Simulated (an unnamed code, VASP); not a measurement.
## Two plane-wave programs on Hf

```xyz
1
Lattice="2.9001 0.0000 0.0000 0.0000 2.9001 0.0000 0.0000 0.0000 2.9001" Properties=species:S:1:pos:R:3 pbc="T T T"
Hf    0.0000    0.0000    0.0000
```

Alike in both runs: functional r2SCAN; k mesh 11 × 11 × 11; occupations fermi-dirac, width 0.1 eV; no spin polarisation.

The unnamed code relaxed the structure, and its values are those at the end. VASP's run is a single point on that final structure, the one shown.

```csv
,VASP,unnamed code
version,VASP 6.6.1,unnamed code
potentials or method,"VASP PAW PBE potentials, release 64 (Hf_pv)","plane waves (500 eV) with PAW, scalar-relativistic"
plane-wave cutoff (eV),550,500
valence electrons in the cell,10,26
```

```tsv
	VASP	unnamed code	unnamed code less VASP
pressure (GPa)	-0.4	0.0	+0.37
```

VASP's potentials were made for PBE, not for r2SCAN. With one functional, cell and mesh, what is left measures potentials, basis and numerics. VASP's potentials hold 10 valence electrons a cell and the unnamed code's 26, so a difference there can come from the potentials and not from the codes.

Spin-orbit coupling is off throughout.

Run times:

|  | unnamed code | VASP |
| --- | --- | --- |
| wall time | 17 s | not given |
| run on | 1 thread | 1 core |
| processor | Intel Xeon Platinum 8259CL (Skylake/Cascade Lake) | Intel Xeon 8259CL |
| launch command | `dft run input.yaml --threads 1 --pin off --max-ram 3584MiB --backend cpu --events-out ev --progress --plain --runs-dir out` | `mpirun -np 1 vasp_std > vasp.out` |

Each time is that of a single run on a host shared with other jobs, which can slow it. The unnamed code's time covers its whole relaxation, of 4 steps. The unnamed code was a development build.
